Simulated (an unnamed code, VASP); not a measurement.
Two plane-wave programs on Ru

Contents of INCAR:

```
SYSTEM = Ru
ALGO = Normal ; EDIFF = 1E-6
ENCUT = 560 ; GGA = PE
GGA_COMPAT = .FALSE. ; ISIF = 2
ISMEAR = -1 ; LASPH = .TRUE.
LCHARG = .FALSE. ; LREAL = .FALSE.
LWAVE = .FALSE. ; NBANDS = 23
NELM = 120 ; PREC = Accurate
SIGMA = 0.05
```

The input KPOINTS:

```
k-points
0
G
  13 13 7
  0 0 0
```

POSCAR

```
Ru
1.0
    2.7058000000      0.0000000000      0.0000000000
   -1.3529000000      2.3432915376      0.0000000000
    0.0000000000      0.0000000000      4.2819000000
Ru
2
Direct
    0.1933333333      0.5966666667      0.1450000000
    0.8066666667      0.4033333333      0.8550000000
```

Input for the unnamed code:

```yaml
crystal:
  lattice:
    - [2.7058, 0.0, 0.0]
    - [-1.3529, 2.3432915376, 0.0]
    - [0.0, 0.0, 4.2819]
  atoms:
    - { symbol: Ru, position: [0.1933333333, 0.5966666667, 0.145] }
    - { symbol: Ru, position: [0.8066666667, 0.4033333333, 0.855] }
kpoints:
  mp_grid: { grid: [13, 13, 7] }
scf:
  occupations: { method: fermi_dirac, width: 0.05 }
hamiltonian:
  xc: pbe
  pseudopotentials: { kind: paw }
output:
  forces: true
  stress: true
  eigenvalues: true
  populations: true
```

Change from the starting cell: shortest bond scaled by 0.58, PAW files.

Alike in both runs: task single point; functional PBE; k mesh 13 × 13 × 7; occupations fermi-dirac, width 0.05 eV; no spin polarisation.

|  | VASP | unnamed code |
| --- | --- | --- |
| version | VASP 6.6.1 | unnamed code |
| potentials or method | VASP PAW PBE potentials, release 64 (Ru_sv) | PAW with the unnamed code's default frozen-core files, scalar-relativistic |
| plane-wave cutoff (eV) | 560 | 420 |
| valence electrons in the cell | 32 | 32 |

```csv
,VASP,unnamed code,unnamed code less VASP
pressure (GPa),288.0,311.9,+23.94
"traceless stress, the component that is largest in VASP (GPa)",220.79,246.51,+25.719
rms of the force components (eV/Å),39.978,44.149,+4.1707
```

Atom by atom the forces differ by 4.178 eV/Å (rms over components). Both programs put the cell under a high pressure, so it lies far from rest at this level. The functional is the same, so the differences come from potentials, cutoffs and numerics.

Noted on VASP's run: the cell as given lies far from equilibrium.

Time and hardware:

|  | unnamed code | VASP |
| --- | --- | --- |
| wall time | 12 s | not given |
| run on | 1 thread | 1 core |
| processor | Arm Neoverse V1 | AMD EPYC 7R43 (Zen 3) |
| launch command | `dft run input.yaml --threads 1 --pin off --max-ram 2048MiB --backend cpu --events-out ev --progress --plain --runs-dir out` | `mpirun -np 1 vasp_std > vasp.out` |

Each time is that of a single run on a shared host, so it is rough. A time includes anything else that the run computed. The unnamed code was a development build. These times show the scale of the cost.
